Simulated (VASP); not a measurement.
## CsAsF6: single point with LDA

Crystal: CsAsF6.

```
CELL_PARAMETERS angstrom
5.16708 0.00000 0.00000
-0.58769 5.13355 0.00000
-0.58769 -0.65880 5.09110
ATOMIC_POSITIONS crystal
Cs 0.50000 0.50000 0.50000
As 0.00000 0.00000 0.00000
F 0.18960 0.27548 0.92234
F 0.27548 0.92234 0.18960
F 0.07766 0.81040 0.72452
F 0.72452 0.07766 0.81040
F 0.81040 0.72452 0.07766
F 0.92234 0.18960 0.27548
```

* Program: VASP 6.6.1
* Task: single point
* Functional: LDA
* Potentials or basis: VASP PAW LDA potentials, release 64 (Cs_sv, As, F)
* Cutoff: 600 eV
* k mesh: 3 × 3 × 3
* Occupations: gaussian, width 0.01 eV
* Spin: no spin polarisation
* Dipole correction: no
* Further INCAR settings: ALGO = Normal; EDIFF = 1e-06; NBANDS = 38

```json
{
 "Pressure": "-1.4 GPa",
 "Largest force": "0.136 eV/Å",
 "Band gap on the k mesh": "5.53 eV"
}
```

Forces in eV/Å, atoms in the order of the input:
```
Cs   0.000  0.000  0.000
As   0.000  0.000  0.000
F    0.079  0.109 -0.019
F    0.100 -0.031  0.088
F    0.042 -0.075 -0.106
F   -0.100  0.031 -0.088
F   -0.079 -0.109  0.019
F   -0.042  0.075  0.106
```

Stress tensor (GPa, compression positive):
```
-1.41  0.05  0.06
 0.05 -1.39  0.07
 0.06  0.07 -1.38
```

Levels at points of the mesh, in eV from the valence-band top:
```csv
k point,band 24,band 25,band 26,band 27,band 28,band 29,band 30,band 31,band 32,band 33
"(0.00, 0.00, 0.00)",-0.61,-0.61,-0.26,-0.26,0.00,5.53,9.55,10.22,10.22,11.81
```

Wall time 32 s on 1 thread of Intel Xeon 8259CL (shared host), peak memory 0.22 GiB.

Caveat: spin-orbit coupling is left out, which moves the levels of the heavy elements.
